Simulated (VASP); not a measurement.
## GaN: single point with PBE

GaN:

```
Ga N
1.0
     3.09843    0.00000    0.00000
    -1.54921    2.68332    0.00000
     0.00000    0.00000    5.03348
Ga N
2 2
Direct
  0.33333 0.66667 0.00000
  0.66667 0.33333 0.50000
  0.33333 0.66667 0.37500
  0.66667 0.33333 0.87500
```

- Program: VASP 6.6.1
- Task: single point
- Functional: PBE
- Potentials or basis: VASP PAW PBE potentials, release 64 (Ga_d, N)
- Cutoff: 600 eV
- k mesh: 6 × 6 × 4
- Occupations: gaussian, width 0.01 eV
- Spin: no spin polarisation
- Dipole correction: no
- Further INCAR settings: ALGO = Normal; EDIFF = 1e-06; NBANDS = 26

```yaml
Pressure: 25.7 GPa
Largest_force: 0.157 eV/Å
Band_gap_on_the_k_mesh: 2.50 eV
```

Forces on the atoms (eV/Å):
```
Ga   0.000  0.000 -0.157
Ga   0.000  0.000 -0.157
N    0.000  0.000  0.157
N    0.000  0.000  0.157
```

Stress tensor (GPa, compression positive):
```
24.76  0.00  0.00
 0.00 24.76  0.00
 0.00  0.00 27.69
```

Levels at points of the mesh, in eV from the valence-band top:
```
           k point  band 16  band 17  band 18  band 19  band 20  band 21
(0.00, 0.00, 0.00)    -0.07     0.00     0.00     2.50     4.82     9.71
(0.50, 0.00, 0.00)    -3.07    -2.50    -1.09     5.29     5.99     6.37
(0.00, 0.00, 0.50)    -0.60    -0.60    -0.60     4.80     4.80     8.96
(0.50, 0.00, 0.50)    -2.16    -2.10    -2.10     4.67     4.67     8.34
```

Wall time 62 s on 1 thread of Intel Xeon 8259CL (shared host), peak memory 0.18 GiB.

Caveat: the cell stands under pressure. A hybrid or GW would open this gap; PBE tends to underestimate it.
